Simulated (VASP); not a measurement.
Wanted: the native input for a VASP 6.6.1 run.

```
Task                   : single point
Functional             : PBE
Potentials or basis    : VASP PAW PBE potentials, release 64 (Ti_sv, Si)
Cutoff                 : 500 eV
k mesh                 : 14 × 14 × 14
Occupations            : fermi-dirac, width 0.05 eV
Spin                   : no spin polarisation
Dipole correction      : no
Further INCAR settings : ALGO = Normal; EDIFF = 1e-06; NBANDS = 15
```

The structure of TiSi (CsCl type) lies in POSCAR:

```
TiSi
1.0
    2.7651392761      0.0000000000      0.0000000000
    0.0000000000      2.7651392761      0.0000000000
    0.0000000000      0.0000000000      2.7651392761
Ti Si
1 1
Direct
    0.0000000000      0.0000000000      0.0000000000
    0.5000000000      0.5000000000      0.5000000000
```

One way to write it, as run:

INCAR

```
ALGO = Normal
EDIFF = 1E-6
ENCUT = 500
GGA = PE
GGA_COMPAT = F
ISIF = 2
ISMEAR = -1
LASPH = T
LCHARG = F
LREAL = F
LWAVE = F
NBANDS = 15
NELM = 120
PREC = Accurate
SIGMA = 0.05
```

KPOINTS

```
k-points
0
Gamma
  14 14 14
```

Potentials or basis: VASP PAW PBE potentials, release 64 (Ti_sv, Si).

Launch:

```console
$ cat potpaw_PBE.64/Ti_sv/POTCAR potpaw_PBE.64/Si/POTCAR > POTCAR
$ mpirun -np 1 vasp_std > vasp.out
```

It gave:

| Item | Value |
| --- | --- |
| Pressure | 88.4 GPa |
| Band gap on the k mesh | zero (bands 8 and 9 overlap by 3.53 eV) |

Caveat: the cell stands under pressure.

Run time: 15 s on 1 thread of Intel Xeon 8481C (shared host), peak memory 0.15 GiB.
